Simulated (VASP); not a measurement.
# RaH2 (Fm-3m) in VASP: further runs

The runs below take RaH2 through single point, with PBEsol.

All numbers are computed with VASP 6.6.1; they aren't measurements. Logs are shortened: lines on timing, memory, paths and dates and some standing lists are left out, and cuts for length are marked.

### 1 The cell of the first run

The structure is cubic, space group Fm-3m (No. 225). The conventional cell has a = 6.485 Å, b = 6.485 Å, c = 6.485 Å, α = 90.00°, β = 90.00°, γ = 90.00°. Within 3.7 Å of Ra (site symmetry m-3m) lie 8 H at 2.81 Å. H (site symmetry -43m) has 4 Ra at 2.81 Å and 6 H at 3.24 Å within 3.7 Å.

### 2 Single point, PBEsol (22.73 Å³/atom)

Contents of INCAR:

```
PREC = Accurate
ENCUT = 500
EDIFF = 1E-6
ISMEAR = 0
SIGMA = 0.05
LREAL = F
LASPH = T
NELM = 120
ALGO = Normal
ISIF = 2
LWAVE = F
LCHARG = F
GGA = PS
NBANDS = 13
GGA_COMPAT = F
```

Contents of KPOINTS:

```
regular mesh
0
Gamma
  6 6 6
```

Contents of POSCAR:

```
RaH2
1.0
    0.0000000000      3.2427271614      3.2427271614
    3.2427271614      0.0000000000      3.2427271614
    3.2427271614      3.2427271614      0.0000000000
Ra H
1 2
Direct
    0.0000000000      0.0000000000      0.0000000000
    0.2500000000      0.2500000000      0.2500000000
    0.7500000000      0.7500000000      0.7500000000
```

Potentials or basis: VASP PAW PBE potentials, release 64 (Ra_sv, H).

The run is started by

```sh
cat potpaw_PBE.64/Ra_sv/POTCAR potpaw_PBE.64/H/POTCAR > POTCAR
mpirun -np 1 vasp_std > vasp.out
```

OUTCAR:

```text
PREC = Accurate
   ENCUT = 500
   EDIFF = 1E-6
   ISMEAR = 0
   LREAL = F
   LASPH = T
   NELM = 120
   ISIF = 2
   GGA = PS

 ion  position               nearest neighbor table
   1  0.000  0.000  0.000-
   2  0.250  0.250  0.250-
   3  0.750  0.750  0.750-

  LATTYP: Found a face centered cubic cell.
 ALAT       =     6.4854543228

  Lattice vectors:

 A1 = (   0.0000000000,   3.2427271614,   3.2427271614)
 A2 = (   3.2427271614,   0.0000000000,   3.2427271614)
 A3 = (   3.2427271614,   3.2427271614,   0.0000000000)

Analysis of symmetry for initial positions (statically):
=====================================================================
 Subroutine PRICEL returns:
 Original cell was already a primitive cell.

 Routine SETGRP: Setting up the symmetry group for a
 face centered cubic supercell.

 Subroutine GETGRP returns: Found 48 space group operations
 (whereof 48 operations were pure point group operations)
 out of a pool of 48 trial point group operations.

The static configuration has the point symmetry O_h .

Analysis of symmetry for dynamics (positions and initial velocities):
=====================================================================
 Subroutine PRICEL returns:
 Original cell was already a primitive cell.

 Routine SETGRP: Setting up the symmetry group for a
 face centered cubic supercell.

 Subroutine GETGRP returns: Found 48 space group operations
 (whereof 48 operations were pure point group operations)
 out of a pool of 48 trial point group operations.

The dynamic configuration has the point symmetry O_h .

 Subroutine INISYM returns: Found 48 space group operations
 (whereof 48 operations are pure point group operations),
 and found     1 'primitive' translations

----------------------------------------------------------------------------------------

                                     Primitive cell

  volume of cell :      68.1964

  direct lattice vectors                    reciprocal lattice vectors
     0.000000000  3.242727161  3.242727161    -0.154191202  0.154191202  0.154191202
     3.242727161  0.000000000  3.242727161     0.154191202 -0.154191202  0.154191202
     3.242727161  3.242727161  0.000000000     0.154191202  0.154191202 -0.154191202

  length of vectors
     4.585908731  4.585908731  4.585908731     0.267066997  0.267066997  0.267066997

  position of ions in fractional coordinates (direct lattice)
     0.000000000  0.000000000  0.000000000
     0.250000000  0.250000000  0.250000000
     0.750000000  0.750000000  0.750000000

  ion indices of the primitive-cell ions
   primitive index   ion index
                 1           1
                 2           2
                 3           3

----------------------------------------------------------------------------------------

 KPOINTS: regular mesh

Automatic generation of k-mesh.
 Grid dimensions read from file:
 generate k-points for:    6    6    6

 Generating k-lattice:

  Cartesian coordinates                     Fractional coordinates (reciprocal lattice)
    -0.025698534  0.025698534  0.025698534     0.166666667  0.000000000  0.000000000
     0.025698534 -0.025698534  0.025698534     0.000000000  0.166666667  0.000000000
     0.025698534  0.025698534 -0.025698534     0.000000000  0.000000000  0.166666667

  Length of vectors
     0.044511166  0.044511166  0.044511166

  Shift w.r.t. Gamma in fractional coordinates (k-lattice)
     0.000000000  0.000000000  0.000000000

 Subroutine IBZKPT returns following result:
 ===========================================

 Found     16 irreducible k-points:

 Following reciprocal coordinates:
            Coordinates               Weight
  0.000000  0.000000  0.000000      1.000000
  0.166667  0.000000  0.000000      8.000000
  0.333333  0.000000  0.000000      8.000000
  0.500000  0.000000  0.000000      4.000000
  0.166667  0.166667  0.000000      6.000000
  0.333333  0.166667  0.000000     24.000000
[... 8 lines left out ...]
 -0.333333  0.333333  0.166667     24.000000
 -0.333333  0.500000  0.166667     12.000000
   k-points           NKPTS =     16   k-points in BZ     NKDIM =     16   number of bands    NBANDS=     13
   number of dos      NEDOS =    301   number of ions     NIONS =      3
   total plane-waves  NPLWV =  46656
   dimension x,y,z NGX =    36 NGY =   36 NGZ =   36
   dimension x,y,z NGXF=    72 NGYF=   72 NGZF=   72
   ions per type =               1   2
   NGX,Y,Z   is equivalent  to a cutoff of  13.05, 13.05, 13.05 a.u.
   NGXF,Y,Z  is equivalent  to a cutoff of  26.10, 26.10, 26.10 a.u.
 SYSTEM =  unknown system
   PREC   = accura    normal or accurate (medium, high low for compatibility)
   ISTART =      0    job   : 0-new  1-cont  2-samecut
   ICHARG =      2    charge: 1-file 2-atom 10-const
   ISPIN  =      1    spin polarized calculation?
   LNONCOLLINEAR =      F non collinear calculations
   LSORBIT =      F    spin-orbit coupling
   LASPH  =      T    aspherical Exc in radial PAW
   ENCUT  =  500.0 eV  36.75 Ry    6.06 a.u.   8.36  8.36  8.36*2*pi/ulx,y,z
   NELM   =    120;   NELMIN=  2; NELMDL= -5     # of ELM steps
   EDIFF  = 0.1E-05   stopping-criterion for ELM
   LREAL  =      F    real-space projection
   EDIFFG = 0.1E-04   stopping-criterion for IOM
   NSW    =      0    number of steps for IOM
   IBRION =     -1    ionic relax: 0-MD 1-quasi-New 2-CG
   NFREE  =      0    steps in history (QN), initial steepest desc. (CG)
   ISIF   =      2    stress and relaxation
   ISYM   =      2    0-nonsym 1-usesym 2-fastsym
   POTIM  = 0.5000    time-step for ionic-motion
   TEBEG  =    0.0;   TEEND  =   0.0 temperature during run
   PSTRESS=    0.0 pullay stress
   NELECT =      12.0000    total number of electrons
   NUPDOWN=      -1.0000    fix difference up-down
   EMIN   =  10.00;   EMAX   =-10.00  energy-range for DOS
[... 5 lines left out ...]
     AMIX     =   0.40;   BMIX     =  1.00
     AMIX_MAG =   1.60;   BMIX_MAG =  1.00
  volume/ion in A,a.u.               =      22.73       153.40
  Fermi-wavevector in a.u.,A,eV,Ry     =   0.917378  1.733592 11.450416  0.841582
  Thomas-Fermi vector in A             =   2.042340
   LORBIT       =      0    0 simple, 1 ext, 2 COOP (PROOUT), +10 PAW based schemes
   GGA     = PS    functional components
   LHFCALC =     F    Hartree Fock is set to
   AEXX    =    0.0000 exact exchange contribution
   IVDW    =     0    specifies the selected vdW correction
   LEPSILON=     F    determine dielectric tensor
   LRPA    =     F    only Hartree local field effects (RPA)
 non-spin polarized calculation
 Gauss-broadening in eV      SIGMA  =   0.05
  energy-cutoff  :      500.00
  volume of cell :       68.20
 maximum number of plane-waves:      1759
 NGX is ok and might be reduce to    36
   NGX = 17   NGY = 17   NGZ = 17

 number of electron      12.0000001 magnetization

 Free energy of the ion-electron system (eV)
  ---------------------------------------------------
  ext. energy  EPLUGINS =         0.00000000
  ---------------------------------------------------
  free energy    TOTEN  =        -9.28419660 eV

  energy without entropy =       -9.28419660  energy(sigma->0) =       -9.28419660

 E-fermi :   1.1444     XC(G=0):  -8.0015

 val. band max:        0.9248483006   @ k =   0.0000   0.0000   0.0000
 cond. band min:       2.2749976666   @ k =   0.5000   0.5000   0.0000
 fundamental gap:      1.3501493660
 Fermi energy:         1.1443632078

 k-point     1 :       0.0000    0.0000    0.0000
  band No.  band energies     occupation
      1     -27.4716      2.00000
      2      -8.9576      2.00000
      3      -8.9576      2.00000
      4      -8.9576      2.00000
      5      -2.5448      2.00000
      6       0.9248      2.00000
      7       4.8207      0.00000
      8       4.8207      0.00000
      9       4.8207      0.00000
     10       7.1134      0.00000
     11       7.1134      0.00000
     12       8.4976      0.00000
     13       8.8438      0.00000

 k-point     2 :       0.1667    0.0000    0.0000
  band No.  band energies     occupation
      1     -27.4639      2.00000
      2      -9.1764      2.00000
      3      -8.9800      2.00000
      4      -8.9800      2.00000
      5      -2.0663      2.00000
      6       0.4996      2.00000
      7       5.0149      0.00000
      8       5.0149      0.00000
      9       5.6932      0.00000
     10       6.6664      0.00000
     11       6.6664      0.00000
     12       7.3385      0.00000
     13       9.7805      0.00000

 k-point     3 :       0.3333    0.0000    0.0000
  band No.  band energies     occupation
      1     -27.4485      2.00000
      2      -9.5566      2.00000
      3      -9.0241      2.00000
      4      -9.0241      2.00000
      5      -1.3719      2.00000
      6       0.3513      2.00000
      7       4.9926      0.00000
      8       4.9926      0.00000
      9       5.8785      0.00000
     10       7.1194      0.00000
     11       7.1194      0.00000
     12       8.3176      0.00000
     13       9.9841      0.00000

 k-point     4 :       0.5000    0.0000    0.0000
  band No.  band energies     occupation
      1     -27.4408      2.00000
      2      -9.7256      2.00000
      3      -9.0458      2.00000
      4      -9.0458      2.00000
      5      -1.3002      2.00000
      6       0.7447      2.00000
      7       4.8413      0.00000
      8       4.8413      0.00000
      9       5.8203      0.00000
     10       7.9420      0.00000
     11       8.5474      0.00000
     12       8.5474      0.00000
     13       8.9204      0.00000

 k-point     5 :       0.1667    0.1667    0.0000
  band No.  band energies     occupation
      1     -27.4614      2.00000
      2      -9.1852      2.00000
      3      -9.0187      2.00000
      4      -9.0187      2.00000
      5      -1.8759      2.00000
      6       0.3270      2.00000
      7       5.2144      0.00000
      8       5.2144      0.00000
      9       5.3047      0.00000
     10       6.0145      0.00000
     11       7.3687      0.00000
     12       8.3805      0.00000
     13       9.3433      0.00000
[... 129 lines left out ...]
 k-point    14 :       0.5000    0.3333    0.1667
  band No.  band energies     occupation
      1     -27.4383      2.00000
      2      -9.5550      2.00000
      3      -9.2619      2.00000
      4      -9.1073      2.00000
      5      -0.3594      2.00000
      6      -0.2182      2.00000
      7       3.5750      0.00000
      8       5.6721      0.00000
      9       6.4877      0.00000
     10       7.6934      0.00000
     11       8.6944      0.00000
     12       8.8424      0.00000
     13       9.5415      0.00000

 k-point    15 :      -0.3333    0.3333    0.1667
  band No.  band energies     occupation
      1     -27.4332      2.00000
      2      -9.5590      2.00000
      3      -9.3741      2.00000
      4      -9.1437      2.00000
      5      -0.3570      2.00000
      6       0.1606      2.00000
      7       3.5097      0.00000
      8       5.1283      0.00000
      9       6.7641      0.00000
     10       8.0763      0.00000
     11       8.7252      0.00000
     12       8.9101      0.00000
     13      10.1902      0.00000

 k-point    16 :      -0.3333    0.5000    0.1667
  band No.  band energies     occupation
      1     -27.4306      2.00000
      2      -9.6019      2.00000
      3      -9.3387      2.00000
      4      -9.2031      2.00000
      5      -0.3782      2.00000
      6       0.3647      2.00000
      7       2.8968      0.00000
      8       5.3993      0.00000
      9       7.8940      0.00000
     10       8.3422      0.00000
     11       8.8599      0.00000
     12       8.8721      0.00000
     13      10.3460      0.00000

------------------------ aborting loop because EDIFF is reached ----------------------------------------

  FORCE on cell =-STRESS in cart. coord.  units (eV):
  Direction    XX          YY          ZZ          XY          YZ          ZX
  --------------------------------------------------------------------------------------
  -------------------------------------------------------------------------------------
  Total       -0.1813610     -0.1813610     -0.1813610     -0.0000000     -0.0000000      0.0000000
  in kB       -4.2608213     -4.2608213     -4.2608213     -0.0000000     -0.0000000      0.0000000
  external PRESSURE =      -4.2608213 kB  Pullay stress =       0.0000000 kB

 VOLUME and BASIS-vectors are now :
 -----------------------------------------------------------------------------
  energy-cutoff  :      500.00
  volume of cell :       68.20
      direct lattice vectors                 reciprocal lattice vectors
     0.000000000  3.242727161  3.242727161    -0.154191202  0.154191202  0.154191202
     3.242727161  0.000000000  3.242727161     0.154191202 -0.154191202  0.154191202
     3.242727161  3.242727161  0.000000000     0.154191202  0.154191202 -0.154191202

 POSITION                                       TOTAL-FORCE (eV/Angst)
 -----------------------------------------------------------------------------------
      0.00000      0.00000      0.00000         0.000000      0.000000      0.000000
      1.62136      1.62136      1.62136         0.000000      0.000000      0.000000
      4.86409      4.86409      4.86409        -0.000000     -0.000000     -0.000000
 -----------------------------------------------------------------------------------
    total drift:                               -0.000000      0.000000      0.000000

  FREE ENERGIE OF THE ION-ELECTRON SYSTEM (eV)
  ---------------------------------------------------
  free  energy   TOTEN  =        -9.2841965972 eV

  energy  without entropy=       -9.2841965972  energy(sigma->0) =       -9.28419660
```

Wall time 29 s (1 thread of Intel Xeon Platinum 8488C (Sapphire Rapids), shared host); peak memory 0.21 GiB.

Results:

```yaml
Free_energy: -9.2842 eV
Pressure: -0.4 GPa
Band_gap_on_the_k_mesh: 1.35 eV (least direct gap 1.54 eV)
```

Caveat: the PAW data sets were made with another functional, which shifts forces and pressure a little; spin-orbit coupling is left out, which moves the levels of the heavy elements. A k mesh can miss the band edges.

(Continued in part 2 of 2.)
